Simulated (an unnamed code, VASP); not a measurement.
One calculation of Li4BiPb, two programs

```
Li Bi Pb
1.0
     0.00000    3.71792    3.71792
     3.71792    0.00000    3.71792
     3.71792    3.71792    0.00000
Li Bi Pb
4 1 1
Direct
  0.62577 0.12269 0.62577
  0.62577 0.62577 0.12269
  0.62577 0.62577 0.62577
  0.12269 0.62577 0.62577
  0.25000 0.25000 0.25000
  0.00000 0.00000 0.00000
```

Alike in both runs: task single point; functional PBE; k mesh 4 × 4 × 4; occupations gaussian, width 0.1 eV; no spin polarisation.

|  | VASP | unnamed code |
| --- | --- | --- |
| version | VASP 6.6.1 | unnamed code |
| potentials or method | VASP PAW PBE potentials, release 64 (Li_sv, Bi_d, Pb_d) | scalar-relativistic, plane waves, PAW |
| plane-wave cutoff (eV) | 520 | 420 |
| valence electrons in the cell | 41 | 41 |

The unnamed code gave:

```
gap on the k mesh at the Fermi level (eV) : none
rms of the force components (eV/Å)        : 0.021
```

**Question.** What did VASP give for the same quantities?

**Answer.** gap on the k mesh at the Fermi level (eV): none; rms of the force components (eV/Å): 0.022.

Atom by atom the forces differ by 0.001 eV/Å (rms over components). A gap of «none» marks a metal or a gap that the smearing closes. The functional is the same, so the differences come from potentials, cutoffs and numerics.

The k mesh is coarse, so the values compare programs but aren't converged. Neither program's run includes spin-orbit coupling. Noted on VASP's run: the cutoff is under 1.25 times that of the potentials, so the pressure is a little rough.

Run times:

- unnamed code: 2.5 s of wall time on 1 thread of an Arm Neoverse V1, started by `dft run input.yaml --threads 1 --pin off --max-ram 2560MiB --backend cpu --events-out ev --progress --plain --runs-dir out`.

Each time is that of a single run on a shared host, so it is rough. A time includes anything else that the run computed. The unnamed code was a development build. These times show the scale of the cost.
